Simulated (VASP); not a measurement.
Write the native input for VASP 6.6.1 that does the following.

```yaml
Task: single point
Functional: PBE
Potentials_or_basis: VASP PAW PBE potentials, release 64 (Ba_sv, Hf_pv, O)
Cutoff: 600 eV
k_mesh: 4 × 4 × 4
Occupations: gaussian, width 0.1 eV
Spin: no spin polarisation
Dipole_correction: no
Further_INCAR_settings: ALGO = Normal; EDIFF = 1e-06; NBANDS = 27
```

The structure of BaHfO3 lies in POSCAR:

```
BaHfO3
1.0
    4.1700000000      0.0000000000      0.0000000000
    0.0000000000      4.1700000000      0.0000000000
    0.0000000000      0.0000000000      4.1700000000
Ba Hf O
1 1 3
Direct
    0.0000000000      0.0000000000      0.0000000000
    0.5000000000      0.5000000000      0.5000000000
    0.5000000000      0.5000000000      0.0000000000
    0.0000000000      0.5000000000      0.5000000000
    0.5000000000      0.0000000000      0.5000000000
```

The input as run:

INCAR

```
PREC = Accurate ; ENCUT = 600
EDIFF = 1E-6 ; ISMEAR = 0
SIGMA = 0.1 ; LREAL = F
LASPH = T ; NELM = 120
ALGO = Normal ; ISIF = 2
LWAVE = F ; LCHARG = T
GGA = PE ; LELF = T
LVHAR = T ; NBANDS = 27
GGA_COMPAT = F
```

KPOINTS

```
Automatic mesh
0
Gamma
  4 4 4
```

Potentials or basis: VASP PAW PBE potentials, release 64 (Ba_sv, Hf_pv, O).

Command:

```bash
$ cat potpaw_PBE.64/Ba_sv/POTCAR potpaw_PBE.64/Hf_pv/POTCAR potpaw_PBE.64/O/POTCAR > POTCAR
$ mpirun -np 1 vasp_std > vasp.out
```

It gave:

| Quantity | Value |
| --- | --- |
| Pressure | 3.6 GPa |
| Band gap on the k mesh | 3.58 eV (least direct gap 3.80 eV) |

Caveat: the cell stands under pressure; spin-orbit coupling is left out, which moves the levels of the heavy elements.

Wall time 25 s on 1 thread of Intel Xeon 8481C, with other jobs on the host, peak memory 0.22 GiB.
